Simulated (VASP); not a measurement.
# HfB2 (P6/mmm) in VASP: a series of runs, part 2 of 2

VASP 6.6.1. Earlier steps stand in the parts before.

## Step 3: Elastic constants, PBEsol

INCAR reads:

```
PREC = Accurate
ENCUT = 600
EDIFF = 1E-8
ISMEAR = -1
SIGMA = 0.05
LREAL = False
LASPH = True
NELM = 60
ALGO = Normal
ISIF = 3
LWAVE = False
LCHARG = False
GGA = PS
NBANDS = 15
IBRION = 6
NFREE = 2
POTIM = 0.015
NSW = 1
```

KPOINTS reads:

```
regular mesh
0
Gamma
  8 8 8
```

POSCAR reads:

```
HfB2
1.0
    3.1400000000      0.0000000000      0.0000000000
   -1.5700000000      2.7193197679      0.0000000000
    0.0000000000      0.0000000000      3.4800000000
Hf B
1 2
Direct
    0.0000000000      0.0000000000      0.0000000000
    0.6666666667      0.3333333333      0.5000000000
    0.3333333333      0.6666666667      0.5000000000
```

Potentials or basis: VASP PAW PBE potentials, release 64 (Hf_pv, B).

The run is started by

```bash
> cat potpaw_PBE.64/Hf_pv/POTCAR potpaw_PBE.64/B/POTCAR > POTCAR
> mpirun -np 1 vasp_std > vasp.out
```

OUTCAR:

```text
PREC = Accurate
   ENCUT = 600
   EDIFF = 1E-8
   ISMEAR = -1
   LREAL = False
   LASPH = True
   NELM = 60
   ISIF = 3
   GGA = PS
   IBRION = 6
   NFREE = 2
   POTIM = 0.015
   NSW = 1

 ion  position               nearest neighbor table
   1  0.000  0.000  0.000-   2 2.51   3 2.51   2 2.51   3 2.51   2 2.51   2 2.51   3 2.51   3 2.51
                             2 2.51   2 2.51   3 2.51   3 2.51
   2  0.667  0.333  0.500-   3 1.81   3 1.81   3 1.81   1 2.51   1 2.51   1 2.51   1 2.51   1 2.51
                             1 2.51
   3  0.333  0.667  0.500-   2 1.81   2 1.81   2 1.81   1 2.51   1 2.51   1 2.51   1 2.51   1 2.51
                             1 2.51

  LATTYP: Found a hexagonal cell.
 ALAT       =     3.1400000000
 C/A-ratio  =     1.1082802548

  Lattice vectors:

 A1 = (   3.1400000000,   0.0000000000,   0.0000000000)
 A2 = (  -1.5700000000,   2.7193197679,   0.0000000000)
 A3 = (   0.0000000000,   0.0000000000,   3.4800000000)

Analysis of symmetry for initial positions (statically):
=====================================================================
 Subroutine PRICEL returns:
 Original cell was already a primitive cell.

 Routine SETGRP: Setting up the symmetry group for a
 hexagonal supercell.

 Subroutine GETGRP returns: Found 24 space group operations
 (whereof 24 operations were pure point group operations)
 out of a pool of 24 trial point group operations.

The static configuration has the point symmetry D_6h.

Analysis of symmetry for dynamics (positions and initial velocities):
[... 828 lines left out ...]
  ---------------------------------------------------
  free  energy   TOTEN  =       -27.8552794460 eV

  energy  without entropy=      -27.8524075847  energy(sigma->0) =      -27.85384352

 INTERNAL STRAIN TENSORS FROM STRAINED CELLS
 ============================================

 INTERNAL STRAIN TENSOR FOR ION    1 for displacements in x,y,z  (eV/Angst):
          X           Y           Z          XY          YZ          ZX
  --------------------------------------------------------------------------------
  x    -0.00000    -0.00000    -0.00000     0.00000    -0.00000    -0.00000
  y    -0.00000     0.00000     0.00000    -0.00000     0.00000     0.00000
  z     0.00000     0.00000     0.00000     0.00000     0.00000     0.00000

 INTERNAL STRAIN TENSORS FROM DISPLACED ATOMS
 ============================================

 INTERNAL STRAIN TENSOR FOR ION    1 for displacements in x,y,z  (eV/Angst):
          X           Y           Z          XY          YZ          ZX
  --------------------------------------------------------------------------------
  x     0.00000     0.00000     0.00000     0.00000     0.00000     0.00000
  y     0.00000     0.00000     0.00000     0.00000     0.00000     0.00000
  z     0.00000     0.00000     0.00000     0.00000     0.00000     0.00000

 INTERNAL STRAIN TENSOR FOR ION    3 for displacements in x,y,z  (eV/Angst):
          X           Y           Z          XY          YZ          ZX
  --------------------------------------------------------------------------------
  x     0.00000     0.00000     0.00000    -0.12574     0.00000     0.00000
  y    -0.12574     0.12574    -0.00000     0.00000     0.00000     0.00000
  z     0.00000     0.00000     0.00000     0.00000     0.00000     0.00000

 Eigenvectors and eigenvalues of the dynamical matrix
 ----------------------------------------------------

   1 f  =   23.910167 THz   150.232008 2PiTHz  797.557314 cm-1    98.884460 meV
             X         Y         Z           dx          dy          dz
      0.000000  0.000000  0.000000    -0.000000    0.000000   -0.000000
      1.570000  0.906440  1.740000    -0.000008    0.707107   -0.000000
     -0.000000  1.812880  1.740000     0.000008   -0.707107    0.000000
[... 43 lines left out ...]
   9 f/i=    0.000089 THz     0.000561 2PiTHz    0.002980 cm-1     0.000369 meV
             X         Y         Z           dx          dy          dz
      0.000000  0.000000  0.000000    -0.507963    0.796191   -0.000001
      1.570000  0.906440  1.740000    -0.125016    0.195953   -0.000000
     -0.000000  1.812880  1.740000    -0.125016    0.195953   -0.000000

--------------------------------------------------------------------------------------------------------

 ELASTIC MODULI CONTR FROM IONIC RELAXATION (kBar)
 Direction    XX          YY          ZZ          XY          YZ          ZX
 --------------------------------------------------------------------------------
 XX          -0.0674      0.0674     -0.0000     -0.0000      0.0000      0.0000
 YY           0.0674     -0.0674      0.0000      0.0000      0.0000      0.0000
 ZZ          -0.0000      0.0000     -0.0000     -0.0000      0.0000      0.0000
 XY          -0.0000      0.0000     -0.0000     -0.0674      0.0000      0.0000
 YZ           0.0000      0.0000      0.0000      0.0000      0.0000      0.0000
 ZX           0.0000      0.0000      0.0000      0.0000      0.0000      0.0000
 --------------------------------------------------------------------------------

 TOTAL ELASTIC MODULI (kBar)
 Direction    XX          YY          ZZ          XY          YZ          ZX
 --------------------------------------------------------------------------------
 XX        5926.0880    684.3526   1269.4106     -0.0000      0.0000     -0.0000
 YY         684.3526   5926.0880   1269.4106      0.0000     -0.0000      0.0000
 ZZ        1269.4106   1269.4106   4437.9272     -0.0000      0.0000     -0.0000
 XY          -0.0000      0.0000     -0.0000   2620.8677      0.0000     -0.0000
 YZ          -0.0000      0.0000      0.0000      0.0000   2663.9371      0.0000
 ZX          -0.0000      0.0000     -0.0000      0.0000      0.0000   2663.9371
 --------------------------------------------------------------------------------
```

It took 23 min on 1 thread of Intel Xeon 8259CL, shared host; peak memory 0.3 GiB.

Results:

```
Voigt bulk modulus            : 248 GPa
Highest phonon frequency at Γ : 798 cm⁻¹
```

Phonon frequencies in cm⁻¹ (negative: imaginary):
```
              q point                    frequencies
(0.000, 0.000, 0.000)  0 0 0 437 437 459 534 798 798
```

Elastic tensor in Voigt notation (GPa, in the Cartesian axes of the cell as first typed):
```
589  65 122   0   0   0
 65 589 122   0   0   0
122 122 438   0   0   0
  0   0   0 266   0   0
  0   0   0   0 266   0
  0   0   0   0   0 262
```

Clamped-ion elastic tensor (GPa):
```
589  65 122   0   0   0
 65 589 122   0   0   0
122 122 438   0   0   0
  0   0   0 266   0   0
  0   0   0   0 266   0
  0   0   0   0   0 262
```

Pressure term: the pressures along x, y and z are −3.8, −3.8 and −5.9 GPa, from OUTCAR's first "in kB" line. By the convention of its IBRION = 6 tables, VASP leaves the pressure out of the nine constants of the upper-left block (C11, C12, …, C33). The slopes of stress against strain, which give the moduli and decide stability, include it. So each of those nine had the mean of the pressures along its two axes added, and the others, such as C44, are unchanged. For a stress that isn't hydrostatic this is approximate, and the constants may still be off by about 2.1 GPa. That makes C11 589 GPa in place of 593, and the Voigt bulk modulus 248 GPa in place of 253. The table in the OUTCAR excerpt is as VASP printed it.

Caveat: the cell is under stress, which shifts elastic constants; the PAW data sets were made with another functional, which shifts forces and pressure a little; spin-orbit coupling is left out, which moves the levels of the heavy elements.
